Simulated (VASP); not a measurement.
# In (Fmmm) in VASP: further runs

Runs on In. Level: PBEsol. Tasks: single point.

Everything below comes from runs of VASP 6.6.1. Logs are shortened: lines on timing, memory, paths and dates and some standing lists are left out, and cuts for length are marked.

### Step 1. The cell of the first run

The structure is orthorhombic, space group Fmmm (No. 69). Conventional cell: a = 3.765 Å, b = 5.298 Å, c = 5.351 Å, α = 90.00°, β = 90.00°, γ = 90.00°. In (site symmetry mmm) has 14 In at 3.25 to 3.77 Å within 4.3 Å.

This isn't the form of In at room conditions, which is tetragonal.

### Step 2. Single point, PBEsol

Contents of INCAR:

```
SYSTEM = In
PREC = Accurate ; ENCUT = 500
EDIFF = 1E-6 ; ISMEAR = -1
SIGMA = 0.05 ; LREAL = .FALSE.
LASPH = .TRUE. ; NELM = 120
ALGO = Normal ; ISIF = 2
LWAVE = .FALSE. ; LCHARG = .TRUE.
GGA = PS ; LELF = .TRUE.
LVHAR = .TRUE. ; NBANDS = 12
GGA_COMPAT = .FALSE.
```

Contents of KPOINTS:

```
regular mesh
0
G
  8 8 8
  0 0 0
```

Contents of POSCAR:

```
In
1.0
   -1.8919378662      1.8919378662      1.8825252400
    1.8919378662     -1.8919378662      1.8825252400
    1.8731126138      1.8731126138     -1.8825252400
In
1
Direct
    0.0000000000      0.0000000000      0.0000000000
```

Potentials or basis: VASP PAW PBE potentials, release 64 (In_d).

Started as:

```
cat potpaw_PBE.64/In_d/POTCAR > POTCAR
mpirun -np 1 vasp_std > vasp.out
```

OUTCAR:

```text
SYSTEM = In
   PREC = Accurate
   ENCUT = 500
   EDIFF = 1E-6
   ISMEAR = -1
   LREAL = .FALSE.
   LASPH = .TRUE.
   NELM = 120
   ISIF = 2
   GGA = PS

 ion  position               nearest neighbor table
   1  0.000  0.000  0.000-

  LATTYP: Found a face centered orthorhombic cell.
 ALAT       =     3.7650504800
 B/A-ratio  =     1.4071424946
 C/A-ratio  =     1.4212846302

  Lattice vectors:

 A1 = (  -0.0188252524,   3.7650504800,   0.0000000000)
 A2 = (  -1.8919378662,   1.8919378662,   1.8825252400)
 A3 = (   1.8731126138,   1.8731126138,   1.8825252400)

Analysis of symmetry for initial positions (statically):
=====================================================================
 Subroutine PRICEL returns:
 Original cell was already a primitive cell.

 Routine SETGRP: Setting up the symmetry group for a
 face centered orthorhombic supercell.

 Subroutine GETGRP returns: Found  8 space group operations
 (whereof  8 operations were pure point group operations)
 out of a pool of  8 trial point group operations.

The static configuration has the point symmetry D_2h.

Analysis of symmetry for dynamics (positions and initial velocities):
=====================================================================
 Subroutine PRICEL returns:
 Original cell was already a primitive cell.

 Routine SETGRP: Setting up the symmetry group for a
 face centered orthorhombic supercell.

 Subroutine GETGRP returns: Found  8 space group operations
 (whereof  8 operations were pure point group operations)
 out of a pool of  8 trial point group operations.

The dynamic configuration has the point symmetry D_2h.

 Subroutine INISYM returns: Found  8 space group operations
 (whereof  8 operations are pure point group operations),
 and found     1 'primitive' translations

----------------------------------------------------------------------------------------

                                     Primitive cell

  volume of cell :      26.6853

  direct lattice vectors                    reciprocal lattice vectors
    -1.891937866  1.891937866  1.882525240     0.001328037  0.265607329  0.265600689
     1.891937866 -1.891937866  1.882525240     0.265607329  0.001328037  0.265600689
     1.873112614  1.873112614 -1.882525240     0.266935365  0.266935365  0.000000000

  length of vectors
     3.271507154  3.271507154  3.249769685     0.375623139  0.375623139  0.377503614

  position of ions in fractional coordinates (direct lattice)
     0.000000000  0.000000000  0.000000000

  ion indices of the primitive-cell ions
   primitive index   ion index
                 1           1

----------------------------------------------------------------------------------------

 KPOINTS: regular mesh

Automatic generation of k-mesh.
 Grid dimensions read from file:
 generate k-points for:    8    8    8

 Generating k-lattice:

  Cartesian coordinates                     Fractional coordinates (reciprocal lattice)
     0.000166005  0.033200916  0.033200086     0.125000000  0.000000000 -0.000000000
     0.033200916  0.000166005  0.033200086     0.000000000  0.125000000 -0.000000000
     0.033366921  0.033366921  0.000000000     0.000000000  0.000000000  0.125000000

  Length of vectors
     0.046952892  0.046952892  0.047187952

  Shift w.r.t. Gamma in fractional coordinates (k-lattice)
     0.000000000  0.000000000  0.000000000

 Subroutine IBZKPT returns following result:
 ===========================================

 Found     95 irreducible k-points:

 Following reciprocal coordinates:
            Coordinates               Weight
  0.000000  0.000000  0.000000      1.000000
  0.125000  0.000000 -0.000000      8.000000
  0.250000  0.000000 -0.000000      8.000000
  0.375000  0.000000 -0.000000      8.000000
  0.500000  0.000000 -0.000000      4.000000
  0.125000  0.125000 -0.000000      4.000000
[... 16 lines left out ...]
  0.125000 -0.000000  0.125000      8.000000
  0.250000  0.000000  0.125000      8.000000
 [... further k-points ...]
   k-points           NKPTS =     95   k-points in BZ     NKDIM =     95   number of bands    NBANDS=     12
   number of dos      NEDOS =    301   number of ions     NIONS =      1
   total plane-waves  NPLWV =  13824
   dimension x,y,z NGX =    24 NGY =   24 NGZ =   24
   dimension x,y,z NGXF=    48 NGYF=   48 NGZF=   48
   ions per type =               1
   NGX,Y,Z   is equivalent  to a cutoff of  12.20, 12.20, 12.28 a.u.
   NGXF,Y,Z  is equivalent  to a cutoff of  24.39, 24.39, 24.55 a.u.
 SYSTEM =  In
   PREC   = accura    normal or accurate (medium, high low for compatibility)
   ISTART =      0    job   : 0-new  1-cont  2-samecut
   ICHARG =      2    charge: 1-file 2-atom 10-const
   ISPIN  =      1    spin polarized calculation?
   LNONCOLLINEAR =      F non collinear calculations
   LSORBIT =      F    spin-orbit coupling
   LASPH  =      T    aspherical Exc in radial PAW
   ENCUT  =  500.0 eV  36.75 Ry    6.06 a.u.   5.96  5.96  5.93*2*pi/ulx,y,z
   NELM   =    120;   NELMIN=  2; NELMDL= -5     # of ELM steps
   EDIFF  = 0.1E-05   stopping-criterion for ELM
   LREAL  =      F    real-space projection
   EDIFFG = 0.1E-04   stopping-criterion for IOM
   NSW    =      0    number of steps for IOM
   IBRION =     -1    ionic relax: 0-MD 1-quasi-New 2-CG
   NFREE  =      0    steps in history (QN), initial steepest desc. (CG)
   ISIF   =      2    stress and relaxation
   ISYM   =      2    0-nonsym 1-usesym 2-fastsym
   POTIM  = 0.5000    time-step for ionic-motion
   TEBEG  =    0.0;   TEEND  =   0.0 temperature during run
   PSTRESS=    0.0 pullay stress
   NELECT =      13.0000    total number of electrons
   NUPDOWN=      -1.0000    fix difference up-down
   EMIN   =  10.00;   EMAX   =-10.00  energy-range for DOS
   EFERMI =   0.00;   METHOD = LEGACY
   ISMEAR =    -1;   SIGMA  =   0.05  broadening in eV -4-tet -1-fermi 0-gaus
   EFERMI_NEDOS =   21; number of points for ismear=-14 and -15
   IALGO  =     38    algorithm
   IMIX   =      4    mixing-type and parameters
     AMIX     =   0.40;   BMIX     =  1.00
     AMIX_MAG =   1.60;   BMIX_MAG =  1.00
  volume/ion in A,a.u.               =      26.69       180.08
  Fermi-wavevector in a.u.,A,eV,Ry     =   1.288147  2.434245 22.576456  1.659323
  Thomas-Fermi vector in A             =   2.420118
   LORBIT       =      0    0 simple, 1 ext, 2 COOP (PROOUT), +10 PAW based schemes
   GGA     = PS    functional components
   LHFCALC =     F    Hartree Fock is set to
   AEXX    =    0.0000 exact exchange contribution
   IVDW    =     0    specifies the selected vdW correction
   LEPSILON=     F    determine dielectric tensor
   LRPA    =     F    only Hartree local field effects (RPA)
 non-spin polarized calculation
  energy-cutoff  :      500.00
  volume of cell :       26.69
 maximum number of plane-waves:       691
   NGX = 11   NGY = 11   NGZ = 11

 number of electron      13.0000005 magnetization

 Free energy of the ion-electron system (eV)
  ---------------------------------------------------
  ext. energy  EPLUGINS =         0.00000000
  ---------------------------------------------------
  free energy    TOTEN  =        -2.93825149 eV

  energy without entropy =       -2.92882981  energy(sigma->0) =       -2.93354065

 E-fermi :   7.2553     XC(G=0): -10.3125

 val. band max:        7.2491776324   @ k =  -0.1250  -0.3750   0.1250
 cond. band min:       7.2569981355   @ k =  -0.2500   0.5000   0.3750
 fundamental gap:      0.0078205031
 Fermi energy:         7.2552587749

 k-point     1 :       0.0000    0.0000    0.0000
  band No.  band energies     occupation
      1      -7.4430      2.00000
      2      -7.4339      2.00000
      3      -7.4246      2.00000
      4      -7.1665      2.00000
      5      -7.1664      2.00000
      6      -2.2894      2.00000
      7      17.8995      0.00000
      8      18.0090      0.00000
      9      18.1054      0.00000
     10      20.0182      0.00000
     11      20.0803      0.00000
     12      20.1569      0.00000

 k-point     2 :       0.1250    0.0000   -0.0000
  band No.  band energies     occupation
      1      -7.4509      2.00000
      2      -7.4197      2.00000
      3      -7.3725      2.00000
      4      -7.1825      2.00000
      5      -7.1670      2.00000
      6      -1.9317      2.00000
      7      15.0919      0.00000
      8      16.6264      0.00000
      9      17.2312      0.00000
     10      18.7729      0.00000
     11      19.1248      0.00000
     12      20.0021      0.00000

 k-point     3 :       0.2500    0.0000   -0.0000
  band No.  band energies     occupation
      1      -7.4880      2.00000
      2      -7.4133      2.00000
      3      -7.2226      2.00000
      4      -7.2036      2.00000
      5      -7.1681      2.00000
      6      -0.8419      2.00000
      7      10.7879      0.00000
      8      14.7303      0.00000
      9      15.7822      0.00000
     10      17.8134      0.00000
     11      18.0675      0.00000
     12      20.9956      0.00000
[... 286 lines left out ...]
 k-point    23 :       0.1250   -0.0000    0.1250
  band No.  band energies     occupation
      1      -7.4535      2.00000
      2      -7.4192      2.00000
      3      -7.2742      2.00000
      4      -7.2061      2.00000
      5      -7.1698      2.00000
      6      -1.1997      2.00000
      7      12.7136      0.00000
      8      13.7983      0.00000
      9      15.6473      0.00000
     10      18.9543      0.00000
     11      19.0960      0.00000
     12      20.7652      0.00000

 k-point    24 :       0.2500    0.0000    0.1250
  band No.  band energies     occupation
      1      -7.4882      2.00000
      2      -7.4149      2.00000
      3      -7.2119      2.00000
      4      -7.1803      2.00000
      5      -7.1343      2.00000
      6       0.2696      2.00000
      7       8.9449      0.00000
      8      12.0076      0.00000
      9      14.3447      0.00000
     10      18.1652      0.00000
     11      20.1335      0.00000
     12      20.9134      0.00000

 [... further k-points ...]

------------------------ aborting loop because EDIFF is reached ----------------------------------------

  FORCE on cell =-STRESS in cart. coord.  units (eV):
  Direction    XX          YY          ZZ          XY          YZ          ZX
  --------------------------------------------------------------------------------------
  -------------------------------------------------------------------------------------
  Total       -0.2029009     -0.2029009     -0.1947543     -0.0761922      0.0000000      0.0000000
  in kB      -12.1821260    -12.1821260    -11.6930050     -4.5745610      0.0000000      0.0000000
  external PRESSURE =     -12.0190857 kB  Pullay stress =       0.0000000 kB

 VOLUME and BASIS-vectors are now :
 -----------------------------------------------------------------------------
  energy-cutoff  :      500.00
  volume of cell :       26.69
      direct lattice vectors                 reciprocal lattice vectors
    -1.891937866  1.891937866  1.882525240     0.001328037  0.265607329  0.265600689
     1.891937866 -1.891937866  1.882525240     0.265607329  0.001328037  0.265600689
     1.873112614  1.873112614 -1.882525240     0.266935365  0.266935365  0.000000000

 POSITION                                       TOTAL-FORCE (eV/Angst)
 -----------------------------------------------------------------------------------
      0.00000      0.00000      0.00000        -0.000000      0.000000      0.000000
 -----------------------------------------------------------------------------------
    total drift:                                0.000000      0.000000     -0.000000

  FREE ENERGIE OF THE ION-ELECTRON SYSTEM (eV)
  ---------------------------------------------------
  free  energy   TOTEN  =        -2.9382514908 eV

  energy  without entropy=       -2.9288298081  energy(sigma->0) =       -2.93354065
```

It took 20 s on 1 thread of Intel Xeon Platinum 8375C at 2.90GHz (Ice Lake), shared host; peak memory 0.15 GiB.

Results:

```
Free energy            : -2.9383 eV
Pressure               : -1.2 GPa
Band gap on the k mesh : zero (an odd number of electrons rules out a gap without spin polarisation)
```

Caveat: the PAW data sets were made with another functional, which shifts forces and pressure a little; spin-orbit coupling is left out, which moves the levels of the heavy elements.

(Continued in part 2 of 2.)

The gap in the log of VASP goes by the Fermi energy; the results here count the filled bands.